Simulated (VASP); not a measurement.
LiZn3F2: relaxation of cell and atoms with PBE

The system is LiZn3F2.

```
CELL_PARAMETERS angstrom
3.04921 1.76046 2.48967
-3.04921 1.76046 2.48967
0.00000 -3.52092 2.48967
ATOMIC_POSITIONS crystal
Li 0.00000 0.00000 0.00000
Zn 0.50000 0.50000 0.00000
Zn 0.50000 0.00000 0.50000
Zn 0.00000 0.50000 0.50000
F 0.75000 0.75000 0.75000
F 0.25000 0.25000 0.25000
```

```json
{
 "Program": "VASP 6.6.1",
 "Task": "relaxation of cell and atoms",
 "Functional": "PBE",
 "Potentials or basis": "VASP PAW PBE potentials, release 64 (Li_sv, Zn, F_h)",
 "Cutoff": "1350 eV",
 "k mesh": "4 × 4 × 4",
 "Occupations": "gaussian, width 0.1 eV",
 "Spin": "no spin polarisation",
 "Dipole correction": "no",
 "Further INCAR settings": "ALGO = Normal; EDIFF = 1e-07; IBRION = 2; EDIFFG = -0.04; NSW = 90; ISIF = 3"
}
```

```yaml
Relaxed_volume: 18.48 Å³/atom
Relaxed_cell: a = 4.951 Å, b = 4.951 Å, c = 4.951 Å, α = 102.69°, β = 102.69°, γ = 102.69°
Space_group_after_relaxing_to_0.1_Å: R-3m (No. 166)
Energy_gained_by_relaxing: 522.3 meV/atom
Ionic_steps: 18
Pressure_after_relaxing: 0.0 GPa
Largest_force_after_relaxing: 0.017 eV/Å
Band_gap_on_the_k_mesh: zero (an odd number of electrons rules out a gap without spin polarisation)
```

Forces on the atoms (eV/Å):
```
Li   0.000  0.000  0.000
Zn   0.000  0.000  0.000
Zn   0.000  0.000  0.000
Zn   0.000  0.000  0.000
F    0.000  0.000  0.017
F    0.000  0.000 -0.017
```

The path:
```tsv
step	energy change (eV)	largest force (eV/Å)	pressure (GPa)	volume (Å³)
1	0.0000	3.0196	25.89	80.19
2	-2.7880	0.6802	1.83	107.60
3	-2.9012	0.4198	0.30	113.23
4	-2.9279	0.0385	-1.47	125.00
5	-2.9436	0.1167	-1.01	120.79
6	-2.9438	0.1492	-0.85	119.88
7	-2.9784	0.1646	-0.24	118.02
8	-2.9833	0.3319	0.07	117.19
9	-2.9981	0.2940	0.07	116.91
10	-3.0366	0.2051	0.15	116.00
11	-3.0947	0.0925	0.17	113.95
12	-3.1200	0.0577	0.27	108.80
13	-3.1276	0.1101	0.31	111.51
14	-3.1324	0.0792	0.29	110.68
15	-3.1326	0.0513	0.29	110.01
16	-3.1330	0.0605	0.29	110.20
17	-3.1241	0.2414	-0.73	113.08
18	-3.1339	0.0173	0.03	110.87
```

Final structure:
```
Li Zn F
1.0
     3.86665    2.23241    2.14067
    -3.86665    2.23241    2.14067
     0.00000   -4.46482    2.14067
Li Zn F
1 3 2
Cartesian
  0.0000 0.0000 0.0000
  0.0000 2.2324 2.1407
  1.9333 -1.1162 2.1407
  -1.9333 -1.1162 2.1407
  0.0000 0.0000 4.7188
  0.0000 0.0000 1.7032
```

Levels at points of the mesh, in eV from the Fermi level:
```
           k point  band 24  band 25  band 26  band 27  band 28  band 29
(0.00, 0.00, 0.00)    -4.77    -4.23     0.86     0.86     1.67     1.67
(0.50, 0.00, 0.00)    -4.72    -2.60    -1.87     0.61     1.59     4.25
(0.50, 0.50, 0.00)    -4.91    -1.77    -1.22    -0.54     0.90     4.08
(0.50, 0.50, 0.50)    -4.59    -0.86    -0.86     0.31     0.31     1.81
```

Wall time 22 min on 1 thread of Intel(R) Xeon(R) 6975P-C (Granite Rapids), with other jobs on the host, peak memory 0.53 GiB.

Caveat: the k points lie up to 0.34 Å⁻¹ apart in the final cell, too coarse for converged energies and pressures of a metal; the volume moved by over 15 % at a fixed basis, so the end points are rough.
